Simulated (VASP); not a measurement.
Input of a VASP 6.6.1 run:

File POSCAR:

```
Co
1.0
   -2.0619927611      2.0619289117      1.1795318865
    2.0619289117     -2.0619927611      1.1795318865
    2.0622741426      2.0622741426     -1.1796488266
Co
2
Direct
    0.9999945772      0.0000054228      1.0000000000
    0.7500054228      0.2499945772      0.5000000000
```

File INCAR.step1:

```
ALGO     = Normal         # electronic algorithm
EDIFF    = 1E-4           # SCF threshold, eV
ENCUT    = 520            # plane-wave cutoff, eV
GGA      = PE             # functional
ISMEAR   = -1             # smearing method
LASPH    = T              # aspherical terms in the spheres
LCHARG   = F              # write CHGCAR
LREAL    = F              # projectors in reciprocal space
LWAVE    = T              # write WAVECAR
NBANDS   = 16             # bands
NELM     = 80             # most SCF steps
PREC     = Accurate       # precision mode
SIGMA    = 0.1            # smearing width, eV
```

File INCAR.step2:

```
ALGO     = Normal         # electronic algorithm
EDIFF    = 1E-6           # SCF threshold, eV
ENCUT    = 520            # plane-wave cutoff, eV
ISIF     = 2              # what is computed and relaxed
ISMEAR   = -1             # smearing method
ISTART   = 1            
LASPH    = T              # aspherical terms in the spheres
LCHARG   = T              # write CHGCAR
LELF     = T              # ELF
LMIXTAU  = T            
LREAL    = F              # projectors in reciprocal space
LVHAR    = T            
LWAVE    = F              # write WAVECAR
METAGGA  = R2SCAN         # meta-GGA
NBANDS   = 16             # bands
NELM     = 80             # most SCF steps
PREC     = Accurate       # precision mode
SIGMA    = 0.1            # smearing width, eV
```

The input KPOINTS:

```
k-points
0
Gamma
  17 17 12
```

Potentials or basis: VASP PAW PBE potentials, release 64 (Co).

Run with:

```console
$ cat potpaw_PBE.64/Co/POTCAR > POTCAR
$ cp INCAR.step1 INCAR
$ mpirun -np 1 vasp_std > vasp.out
$ cp INCAR.step2 INCAR
$ mpirun -np 1 vasp_std > vasp.out
```

Q: Estimate the band gap on the k mesh.

A: Zero (band 9 reaches 12.14 eV, above the bottom of band 10 at 10.57 eV).

Q: What does it give for the pressure?

A: 23.7 GPa.

Stress tensor (GPa, compression positive):
```
24.57  0.01  0.00
 0.01 24.57  0.00
 0.00  0.00 21.99
```

Caveat: the PAW data sets were made with another functional, which shifts forces and pressure a little; the run has no spin polarisation. Spin polarisation is off, so any magnetic state and its effect on volume and gap are missing.

A run of the r2SCAN single point behind this (2 atoms in its input) took 4.9 min on one MPI rank of Intel Xeon 6975P-C (Granite Rapids). The host was shared, so the time is rough.
